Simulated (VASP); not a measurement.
A run of VASP 6.6.1:

Contents of INCAR:

```
SYSTEM = NaF
PREC     = Accurate       ! precision mode
ENCUT    = 520            ! plane-wave cutoff, eV
EDIFF    = 1E-6           ! SCF threshold, eV
ISMEAR   = 0              ! smearing method
SIGMA    = 0.01           ! smearing width, eV
LREAL    = .FALSE.        ! projectors in reciprocal space
LASPH    = .TRUE.         ! aspherical terms in the spheres
NELM     = 60             ! most SCF steps
ALGO     = Normal         ! electronic algorithm
ISIF     = 2              ! what is computed and relaxed
LWAVE    = .FALSE.        ! write WAVECAR
LCHARG   = .FALSE.        ! write CHGCAR
GGA      = PE             ! functional
NBANDS   = 22             ! bands
```

KPOINTS

```
Automatic mesh
0
G
  6 6 4
  0 0 0
```

Contents of POSCAR:

```
NaF
1.0
    3.9810422367      0.0000000000      0.0000000000
   -1.9905211184      3.4476837106      0.0000000000
    0.0000000000      0.0000000000      4.7017053157
Na F
2 2
Direct
    0.3333333333      0.6666666667     -0.0624981074
    0.6666666667      0.3333333333      0.4375018926
    0.3333333333      0.6666666667      0.4374981074
    0.6666666667      0.3333333333      0.9374981074
```

Potentials or basis: VASP PAW PBE potentials, release 64 (Na_pv, F).

Command:

```sh
$ cat potpaw_PBE.64/Na_pv/POTCAR potpaw_PBE.64/F/POTCAR > POTCAR
$ mpirun -np 1 vasp_std > vasp.out
```

Hardware: 1 thread of Intel(R) Xeon(R) 6975P-C (Granite Rapids), on a shared host.

**Question.** How long does it take, and how much memory?

**Answer.** Run time: 13 s on 1 thread of Intel(R) Xeon(R) 6975P-C (Granite Rapids), on a shared host, peak memory 0.17 GiB. Counts: scf iterations 13, k points 21.
